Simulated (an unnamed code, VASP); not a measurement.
**Al2O3: VASP beside the unnamed code**

```
Al O
1.0
     1.46969    0.84853    6.07746
    -1.46969    0.84853    6.07746
     0.00000   -1.69705    6.07746
Al O
2 3
Cartesian
  0.0000 0.0000 14.7147
  0.0000 0.0000 5.5923
  0.0000 0.0000 17.7180
  0.0000 0.0000 7.6191
  0.0000 0.0000 3.5286
```

Alike in both runs: task single point; functional PBEsol; k mesh 9 × 9 × 9; occupations gaussian, width 0.05 eV; no spin polarisation.

|  | VASP | unnamed code |
| --- | --- | --- |
| version | VASP 6.6.1 | unnamed code |
| potentials or method | VASP PAW PBE potentials, release 64 (Al, O), cutoff 600 eV | scalar-relativistic, plane waves, PAW |
| valence electrons in the cell | 24 | 24 |

```tsv
	VASP	unnamed code	unnamed code less VASP
gap on the k mesh at the Fermi level (eV)	4.31	4.29	-0.014
least direct gap on the mesh (eV)	4.31	4.29	-0.014
pressure (GPa)	3.3	3.3	-0.06
traceless stress, the component that is largest in VASP (GPa)	-19.01	-18.67	+0.334
rms of the force components (eV/Å)	0.094	0.094	-0.0001
```

VASP's potentials were made for PBE, not for PBEsol, and the unnamed code warns of the same on its side. Atom by atom the forces differ by 0.001 eV/Å (rms over components). The functional is the same, so the differences come from potentials, cutoffs and numerics.

How long it took:

- unnamed code: 3.5 s of wall time on 1 thread of an Intel Xeon 6975P-C (Granite Rapids), started by `dft run input.yaml --threads 1 --pin off --max-ram 2048MiB --backend cpu --events-out ev --progress --plain --runs-dir out`.

Each run was timed once on a host shared with other jobs, which can slow it. A run may also have computed things that aren't shown. The unnamed code was a development build. These times show the scale of the cost.
